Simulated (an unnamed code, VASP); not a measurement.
Two plane-wave programs on Os

```
Os
1.0
     2.73410    0.00000    0.00000
    -1.36705    2.36780    0.00000
     0.00000    0.00000    4.31970
Os
2
Direct
  0.33333 0.66667 0.25000
  0.66667 0.33333 0.75000
```

Alike in both runs: task electric field gradients; functional r2SCAN; k mesh 14 × 14 × 8; occupations fermi-dirac, width 0.05 eV; no spin polarisation.

```csv
,VASP,unnamed code
version,VASP 6.6.1,unnamed code
potentials or method,"VASP PAW PBE potentials, release 64 (Os_sv_GW)","plane-wave PAW, scalar-relativistic"
plane-wave cutoff (eV),460,500
valence electrons in the cell,32,32
```

VASP gave:

| Property | Result |
| --- | --- |
| size of Vzz on the site where it differs most (V/Å²) | 64.1 |

Q: What did the unnamed code give for the same quantities?

A: Size of Vzz on the site where it differs most (V/Å²): 55.4.

VASP's potentials were made for PBE, not for r2SCAN. With one functional, cell and mesh, what is left measures potentials, basis and numerics.

Neither program's run includes spin-orbit coupling.

Time and hardware:

- unnamed code: 20 s of wall time on 1 thread of an Arm Neoverse N1, started by `dft run input.yaml --threads 1 --pin off --max-ram 3072MiB --backend cpu --events-out ev --progress --plain --runs-dir out`.

Each time is that of a single run on a host shared with other jobs, which can slow it. A time includes anything else that the run computed. The unnamed code was a development build. These times show the scale of the cost.
